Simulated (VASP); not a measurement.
# MnBr3 (R-3c) in VASP: a series of runs

Runs on MnBr3. Level: PBE. Tasks: single point.

All numbers are computed with VASP 6.6.1; they aren't measurements. Logs are shortened: lines on timing, memory, paths and dates and some standing lists are left out, and cuts for length are marked.

## (1) The cell of the first run

It takes space group R-3c (No. 167, trigonal). The conventional cell has a = 6.578 Å, b = 6.578 Å, c = 17.355 Å, α = 90.00°, β = 90.00°, γ = 120.00°. Within 3.4 Å of Mn (site symmetry -3) lie 6 Br at 2.56 Å. Br (site symmetry 2) has 2 Mn at 2.56 Å within 3.4 Å.

## (2) Single point, PBE, collinear spin, ferromagnetic start

The input, INCAR:

```
SYSTEM = MnBr3
ALGO     = Normal         ! electronic algorithm
EDIFF    = 1E-6           ! SCF threshold, eV
ENCUT    = 500            ! plane-wave cutoff, eV
GGA      = PE             ! functional
GGA_COMPAT= .False.      
ISIF     = 2              ! what is computed and relaxed
ISMEAR   = 0              ! smearing method
ISPIN    = 2              ! spin polarisation
LASPH    = .True.         ! aspherical terms in the spheres
LCHARG   = .True.         ! write CHGCAR
LELF     = .True.         ! ELF
LMAXMIX  = 4              ! l up to which the mixer works
LORBIT   = 11             ! projections on sites
LREAL    = .False.        ! projectors in reciprocal space
LVHAR    = .True.       
LWAVE    = .False.        ! write WAVECAR
MAGMOM   = 3.93 3.93 0 0 0 0 0 0 ! initial moments
NBANDS   = 48             ! bands
NELM     = 200            ! most SCF steps
PREC     = Accurate       ! precision mode
SIGMA    = 0.1            ! smearing width, eV
```

The input, KPOINTS:

```
k-points
0
Gamma
  3 3 3
  0 0 0
```

The input, POSCAR:

```
MnBr3
1.0
    3.2888497920      1.8988183127      5.7848758255
   -3.2888497920      1.8988183127      5.7848758255
    0.0000000000     -3.7976366254      5.7848758255
Mn Br
2 6
Direct
    0.5000000000      0.5000000000      0.5000000000
    0.0000000000      0.0000000000      0.0000000000
    0.1107667264      0.3892332736      0.7500000000
    0.7500000000      0.1107667264      0.3892332736
    0.3892332736      0.7500000000      0.1107667264
    0.8892332736      0.6107667264      0.2500000000
    0.2500000000      0.8892332736      0.6107667264
    0.6107667264      0.2500000000      0.8892332736
```

Potentials or basis: VASP PAW PBE potentials, release 64 (Mn_pv, Br).

Started as:

```sh
$ cat potpaw_PBE.64/Mn_pv/POTCAR potpaw_PBE.64/Br/POTCAR > POTCAR
$ mpirun -np 1 vasp_std > vasp.out
```

OUTCAR:

```text
SYSTEM = MnBr3
   EDIFF = 1E-6
   ENCUT = 500
   GGA = PE
   ISIF = 2
   ISMEAR = 0
   ISPIN = 2
   LASPH = .True.
   LORBIT = 11
   LREAL = .False.
   NELM = 200
   PREC = Accurate

 ion  position               nearest neighbor table
   1  0.500  0.500  0.500-   3 2.56   6 2.56   5 2.56   8 2.56   7 2.56   4 2.56
   2  0.000  0.000  0.000-   3 2.56   6 2.56   4 2.56   7 2.56   5 2.56   8 2.56
   3  0.111  0.389  0.750-   1 2.56   2 2.56
   4  0.750  0.111  0.389-   2 2.56   1 2.56
   5  0.389  0.750  0.111-   1 2.56   2 2.56
   6  0.889  0.611  0.250-   1 2.56   2 2.56
   7  0.250  0.889  0.611-   2 2.56   1 2.56
   8  0.611  0.250  0.889-   1 2.56   2 2.56

  LATTYP: Found a trigonal (rhomboedric) cell.
 ALAT       =     6.9200312323
 COS(alpha) =     0.5482460441

  Lattice vectors:

 A1 = (   3.2888497920,   1.8988183127,   5.7848758255)
 A2 = (  -3.2888497920,   1.8988183127,   5.7848758255)
 A3 = (   0.0000000000,  -3.7976366254,   5.7848758255)

Analysis of symmetry for initial positions (statically):
=====================================================================
 Subroutine PRICEL returns:
 Original cell was already a primitive cell.

 Routine SETGRP: Setting up the symmetry group for a
 trigonal (rhombohedral) supercell.

 Subroutine GETGRP returns: Found 12 space group operations
 (whereof  6 operations were pure point group operations)
 out of a pool of 12 trial point group operations.

The static configuration has the point symmetry S_6 .
 The point group associated with its full space group is D_3d.

Analysis of symmetry for dynamics (positions and initial velocities):
=====================================================================
 Subroutine PRICEL returns:
 Original cell was already a primitive cell.

 Routine SETGRP: Setting up the symmetry group for a
 trigonal (rhombohedral) supercell.

 Subroutine GETGRP returns: Found 12 space group operations
 (whereof  6 operations were pure point group operations)
 out of a pool of 12 trial point group operations.

The dynamic configuration has the point symmetry S_6 .
 The point group associated with its full space group is D_3d.

Analysis of structural, dynamic, and magnetic symmetry:
=====================================================================
 Subroutine PRICEL returns:
 Original cell was already a primitive cell.

 Routine SETGRP: Setting up the symmetry group for a
 trigonal (rhombohedral) supercell.

 Subroutine GETGRP returns: Found 12 space group operations
 (whereof  6 operations were pure point group operations)
 out of a pool of 12 trial point group operations.

The overall configuration has the point symmetry S_6 .
 The point group associated with its full space group is D_3d.

 Subroutine INISYM returns: Found 12 space group operations
 (whereof  6 operations are pure point group operations),
 and found     1 'primitive' translations

----------------------------------------------------------------------------------------

                                     Primitive cell

  volume of cell :     216.7568

  direct lattice vectors                    reciprocal lattice vectors
     3.288849792  1.898818313  5.784875826     0.152028834  0.087773888  0.057621519
    -3.288849792  1.898818313  5.784875826    -0.152028834  0.087773888  0.057621519
     0.000000000 -3.797636625  5.784875826     0.000000000 -0.175547777  0.057621519

  length of vectors
     6.920031232  6.920031232  6.920031232     0.184762717  0.184762717  0.184762717

  position of ions in fractional coordinates (direct lattice)
     0.500000000  0.500000000  0.500000000
     0.000000000  0.000000000  0.000000000
     0.110766726  0.389233274  0.750000000
     0.750000000  0.110766726  0.389233274
     0.389233274  0.750000000  0.110766726
     0.889233274  0.610766726  0.250000000
     0.250000000  0.889233274  0.610766726
[... 45 lines left out ...]
  0.333333  0.333333  0.333333      2.000000
 -0.333333  0.333333  0.333333      6.000000
   k-points           NKPTS =      6   k-points in BZ     NKDIM =      6   number of bands    NBANDS=     48
   number of dos      NEDOS =    301   number of ions     NIONS =      8
   total plane-waves  NPLWV = 125000
   dimension x,y,z NGX =    50 NGY =   50 NGZ =   50
   dimension x,y,z NGXF=   100 NGYF=  100 NGZF=  100
   ions per type =               2   6
   NGX,Y,Z   is equivalent  to a cutoff of  12.01, 12.01, 12.01 a.u.
   NGXF,Y,Z  is equivalent  to a cutoff of  24.02, 24.02, 24.02 a.u.
 SYSTEM =  MnBr3
   PREC   = accura    normal or accurate (medium, high low for compatibility)
   ISTART =      0    job   : 0-new  1-cont  2-samecut
   ICHARG =      2    charge: 1-file 2-atom 10-const
   ISPIN  =      2    spin polarized calculation?
   LNONCOLLINEAR =      F non collinear calculations
   LSORBIT =      F    spin-orbit coupling
   LASPH  =      T    aspherical Exc in radial PAW
   ENCUT  =  500.0 eV  36.75 Ry    6.06 a.u.  12.62 12.62 12.62*2*pi/ulx,y,z
   NELM   =    200;   NELMIN=  2; NELMDL= -5     # of ELM steps
   EDIFF  = 0.1E-05   stopping-criterion for ELM
   LREAL  =      F    real-space projection
   EDIFFG = 0.1E-04   stopping-criterion for IOM
   NSW    =      0    number of steps for IOM
   IBRION =     -1    ionic relax: 0-MD 1-quasi-New 2-CG
   NFREE  =      0    steps in history (QN), initial steepest desc. (CG)
   ISIF   =      2    stress and relaxation
   ISYM   =      2    0-nonsym 1-usesym 2-fastsym
   POTIM  = 0.5000    time-step for ionic-motion
   TEBEG  =    0.0;   TEEND  =   0.0 temperature during run
   PSTRESS=    0.0 pullay stress
   NELECT =      68.0000    total number of electrons
   NUPDOWN=      -1.0000    fix difference up-down
   EMIN   =  10.00;   EMAX   =-10.00  energy-range for DOS
   EFERMI =   0.00;   METHOD = LEGACY
   ISMEAR =     0;   SIGMA  =   0.10  broadening in eV -4-tet -1-fermi 0-gaus
   EFERMI_NEDOS =   21; number of points for ismear=-14 and -15
   IALGO  =     38    algorithm
   IMIX   =      4    mixing-type and parameters
     AMIX     =   0.40;   BMIX     =  1.00
     AMIX_MAG =   1.60;   BMIX_MAG =  1.00
  volume/ion in A,a.u.               =      27.09       182.84
  Fermi-wavevector in a.u.,A,eV,Ry     =   1.112381  2.102095 16.835733  1.237391
  Thomas-Fermi vector in A             =   2.248955
   LORBIT       =     11    0 simple, 1 ext, 2 COOP (PROOUT), +10 PAW based schemes
   GGA     = PE    functional components
   LHFCALC =     F    Hartree Fock is set to
   AEXX    =    0.0000 exact exchange contribution
   IVDW    =     0    specifies the selected vdW correction
   LEPSILON=     F    determine dielectric tensor
   LRPA    =     F    only Hartree local field effects (RPA)
 spin polarized calculation
 Gauss-broadening in eV      SIGMA  =   0.10
  energy-cutoff  :      500.00
  volume of cell :      216.76
 maximum number of plane-waves:      5510
 NGX is ok and might be reduce to    50
   NGX = 25   NGY = 25   NGZ = 25

 number of electron      67.9999993 magnetization       7.9996569

 Free energy of the ion-electron system (eV)
  ---------------------------------------------------
  ext. energy  EPLUGINS =         0.00000000
  ---------------------------------------------------
  free energy    TOTEN  =       -32.54641245 eV

  energy without entropy =      -32.52955557  energy(sigma->0) =      -32.53798401

 E-fermi :   1.3667     XC(G=0):  -8.7778

 val. band max:        1.3551528967   @ k =   0.3333   0.3333  -0.0000
 cond. band min:       1.7080140096   @ k =  -0.3333   0.3333   0.3333
 fundamental gap:      0.3528611128
 Fermi energy:         1.3667477778

 spin component 1

 k-point     1 :       0.0000    0.0000    0.0000
  band No.  band energies     occupation
      1     -49.0239      1.00000
      2     -49.0239      1.00000
      3     -49.0237      1.00000
      4     -49.0237      1.00000
      5     -48.9851      1.00000
      6     -48.9850      1.00000
[... 283 lines left out ...]
     45       9.2111      0.00000
     46       9.3584      0.00000
 Fermi energy:         1.3667477778

 spin component 2

 k-point     1 :       0.0000    0.0000    0.0000
  band No.  band energies     occupation
      1     -44.9634      1.00000
      2     -44.9634      1.00000
      3     -44.9631      1.00000
      4     -44.9631      1.00000
      5     -44.9241      1.00000
      6     -44.9238      1.00000
[... 283 lines left out ...]
     45       9.5562      0.00000
     46       9.6936      0.00000
 [bands above 46 left out]

------------------------ aborting loop because EDIFF is reached ----------------------------------------

  FORCE on cell =-STRESS in cart. coord.  units (eV):
  Direction    XX          YY          ZZ          XY          YZ          ZX
  --------------------------------------------------------------------------------------
  -------------------------------------------------------------------------------------
  Total       -0.0953360     -0.0953360     -0.0709368      0.0000000     -0.0000000      0.0000000
  in kB       -0.7046846     -0.7046846     -0.5243358      0.0000000     -0.0000000      0.0000000
  external PRESSURE =      -0.6445683 kB  Pullay stress =       0.0000000 kB

 VOLUME and BASIS-vectors are now :
 -----------------------------------------------------------------------------
  energy-cutoff  :      500.00
  volume of cell :      216.76
      direct lattice vectors                 reciprocal lattice vectors
     3.288849792  1.898818313  5.784875826     0.152028834  0.087773888  0.057621519
    -3.288849792  1.898818313  5.784875826    -0.152028834  0.087773888  0.057621519
     0.000000000 -3.797636625  5.784875826     0.000000000 -0.175547777  0.057621519

 POSITION                                       TOTAL-FORCE (eV/Angst)
 -----------------------------------------------------------------------------------
      0.00000      0.00000      8.67731        -0.000000      0.000000     -0.000000
      0.00000      0.00000      0.00000        -0.000000      0.000000     -0.000000
     -0.91583     -1.89882      7.23109         0.014605      0.000000     -0.000000
      2.10234      0.15627      7.23109        -0.007303      0.012649     -0.000000
     -1.18651      1.74255      7.23109        -0.007303     -0.012649     -0.000000
      0.91583      1.89882     10.12353        -0.014605      0.000000      0.000000
     -2.10234     -0.15627     10.12353         0.007303     -0.012649     -0.000000
      1.18651     -1.74255     10.12353         0.007303      0.012649     -0.000000
 -----------------------------------------------------------------------------------
    total drift:                                0.000000     -0.000000     -0.000000

  FREE ENERGIE OF THE ION-ELECTRON SYSTEM (eV)
  ---------------------------------------------------
  free  energy   TOTEN  =       -32.5464124533 eV

  energy  without entropy=      -32.5295555734  energy(sigma->0) =      -32.53798401

 total charge

# of ion       s       p       d       tot
------------------------------------------
    1        0.240   6.204   4.868  11.312
    2        0.240   6.204   4.868  11.312
    3        1.617   3.211   0.019   4.846
    4        1.617   3.211   0.019   4.846
    5        1.617   3.211   0.019   4.846
    6        1.617   3.211   0.019   4.846
    7        1.617   3.211   0.019   4.846
    8        1.617   3.211   0.019   4.846
--------------------------------------------------
tot         10.180  31.671   9.848  51.700

 magnetization (x)

# of ion       s       p       d       tot
------------------------------------------
    1        0.032   0.030   3.706   3.768
    2        0.032   0.030   3.706   3.768
    3        0.006  -0.006   0.005   0.005
    4        0.006  -0.006   0.005   0.005
    5        0.006  -0.006   0.005   0.005
    6        0.006  -0.006   0.005   0.005
    7        0.006  -0.006   0.005   0.005
    8        0.006  -0.006   0.005   0.005
--------------------------------------------------
tot          0.097   0.026   7.442   7.565
```

Wall time 2.2 min (1 thread of Intel Xeon Platinum 8559C (Emerald Rapids), shared host); peak memory 0.46 GiB.

Results:

```yaml
Free_energy: -32.5464 eV
Pressure: -0.1 GPa
Largest_force: 0.015 eV/Å
Band_gap_on_the_k_mesh: 0.02 eV
Net_moment: 8.00 μB per cell
Site_moments: Mn +3.77; Br +0.01 μB
Valence_electrons_inside_the_program's_atomic_spheres: Mn 11.31; Br 4.85
```

Forces on the atoms (eV/Å):
```
Mn   0.000  0.000  0.000
Mn   0.000  0.000  0.000
Br   0.015  0.000  0.000
Br  -0.007  0.013  0.000
Br  -0.007 -0.013  0.000
Br  -0.015  0.000  0.000
Br   0.007 -0.013  0.000
Br   0.007  0.013  0.000
```

Caveat: the smearing spreads over this small gap; semilocal functionals underestimate gaps, and a narrow one can read as zero.

## (3) Single point, PBE, collinear spin, ferromagnetic start

This run uses another cell than the first one, of 27.87 Å³/atom.

The input, INCAR:

```
PREC = Accurate
ENCUT = 500
EDIFF = 1E-6
ISMEAR = 0
SIGMA = 0.1
LREAL = F
LASPH = T
NELM = 200
ALGO = Normal
ISIF = 2
LWAVE = F
LCHARG = F
ISPIN = 2
MAGMOM = 4 4 0 0 0 0 0 0
LORBIT = 11
LMAXMIX = 4
GGA = PE
NBANDS = 48
GGA_COMPAT = F
```

The input, KPOINTS:

```
regular mesh
0
Gamma
  3 3 3
```

The input, POSCAR:

```
MnBr3
1.0
    3.3692989081      1.9452656315      5.6701386532
   -3.3692989081      1.9452656315      5.6701386532
    0.0000000000     -3.8905312631      5.6701386532
Mn Br
2 6
Direct
    0.5000000000      0.5000000000      0.5000000000
    0.0000000000      0.0000000000      0.0000000000
    0.1775000000      0.3225000000      0.7500000000
    0.7500000000      0.1775000000      0.3225000000
    0.3225000000      0.7500000000      0.1775000000
    0.8225000000      0.6775000000      0.2500000000
    0.2500000000      0.8225000000      0.6775000000
    0.6775000000      0.2500000000      0.8225000000
```

Potentials or basis: VASP PAW PBE potentials, release 64 (Mn_pv, Br).

Started as:

```sh
$ cat potpaw_PBE.64/Mn_pv/POTCAR potpaw_PBE.64/Br/POTCAR > POTCAR
$ mpirun -np 1 vasp_std > vasp.out
```

OUTCAR:

```text
PREC = Accurate
   ENCUT = 500
   EDIFF = 1E-6
   ISMEAR = 0
   LREAL = F
   LASPH = T
   NELM = 200
   ISIF = 2
   ISPIN = 2
   LORBIT = 11
   GGA = PE

 ion  position               nearest neighbor table
   1  0.500  0.500  0.500-   3 2.46   6 2.46   5 2.46   8 2.46   7 2.46   4 2.46
   2  0.000  0.000  0.000-   3 2.46   6 2.46   4 2.46   7 2.46   5 2.46   8 2.46
   3  0.178  0.322  0.750-   1 2.46   2 2.46
   4  0.750  0.178  0.322-   2 2.46   1 2.46
   5  0.322  0.750  0.178-   1 2.46   2 2.46
   6  0.822  0.678  0.250-   1 2.46   2 2.46
   7  0.250  0.822  0.678-   2 2.46   1 2.46
   8  0.678  0.250  0.822-   1 2.46   2 2.46

  LATTYP: Found a trigonal (rhomboedric) cell.
 ALAT       =     6.8765329822
 COS(alpha) =     0.5198576460

[... 816 lines left out ...]
      1.92892      0.54954      7.08767         0.235376     -0.407683     -0.000000
     -1.44038      1.39573      7.08767         0.235376      0.407683     -0.000000
      0.48855      1.94527      9.92274         0.470751     -0.000000      0.000000
     -1.92892     -0.54954      9.92274        -0.235376      0.407683     -0.000000
      1.44038     -1.39573      9.92274        -0.235376     -0.407683     -0.000000
 -----------------------------------------------------------------------------------
    total drift:                               -0.000000     -0.000000     -0.000000

  FREE ENERGIE OF THE ION-ELECTRON SYSTEM (eV)
  ---------------------------------------------------
  free  energy   TOTEN  =       -31.8768953366 eV

  energy  without entropy=      -31.8715356788  energy(sigma->0) =      -31.87421551

 total charge

# of ion       s       p       d       tot
------------------------------------------
    1        0.262   6.246   4.940  11.448
    2        0.262   6.246   4.940  11.448
    3        1.616   3.247   0.024   4.887
    4        1.616   3.247   0.024   4.887
    5        1.616   3.247   0.024   4.887
    6        1.616   3.247   0.024   4.887
    7        1.616   3.247   0.024   4.887
    8        1.616   3.247   0.024   4.887
--------------------------------------------------
tot         10.220  31.971  10.026  52.217

 magnetization (x)

# of ion       s       p       d       tot
------------------------------------------
    1        0.033   0.033   3.605   3.671
    2        0.033   0.033   3.605   3.671
    3        0.008   0.016   0.008   0.032
    4        0.008   0.016   0.008   0.032
    5        0.008   0.016   0.008   0.032
    6        0.008   0.016   0.008   0.032
    7        0.008   0.016   0.008   0.032
    8        0.008   0.016   0.008   0.032
--------------------------------------------------
tot          0.114   0.161   7.257   7.532
```

stdout:

```text
POSCAR found type information on POSCAR MnBr
 POSCAR found :  2 types and       8 ions
 scaLAPACK will be used
 LDA part: xc-table for (Slater+PW92), standard interpolation
 POSCAR, INCAR and KPOINTS ok, starting setup
 FFT: planning ... GRIDC
 FFT: planning ... GRID_SOFT
 FFT: planning ... GRID
 WAVECAR not read
 entering main loop
```

Run time: 2.1 min. Hardware: 1 thread of Intel Xeon Platinum 8559C (Emerald Rapids), shared host; peak memory 0.45 GiB.

Results:

```
Free energy                                           : -31.8769 eV
Pressure                                              : 4.7 GPa
Largest force                                         : 0.471 eV/Å
Band gap on the k mesh                                : 0.21 eV (least direct gap 0.24 eV)
Net moment                                            : 8.00 μB per cell
Site moments                                          : Mn +3.67; Br +0.03 μB
Valence electrons inside the program's atomic spheres : Mn 11.45; Br 4.89
```

Forces in eV/Å, atoms in the order of the input:
```
Mn   0.000  0.000  0.000
Mn   0.000  0.000  0.000
Br  -0.471  0.000  0.000
Br   0.235 -0.408  0.000
Br   0.235  0.408  0.000
Br   0.471  0.000  0.000
Br  -0.235  0.408  0.000
Br  -0.235 -0.408  0.000
```

Stress tensor (GPa, compression positive):
```
4.85 0.00 0.00
0.00 4.85 0.00
0.00 0.00 4.31
```

Caveat: the cell stands under pressure; semilocal functionals underestimate gaps, and a narrow one can read as zero. A k mesh can miss the band edges.

The gap in the log of VASP goes by the Fermi energy; the results here count the filled bands.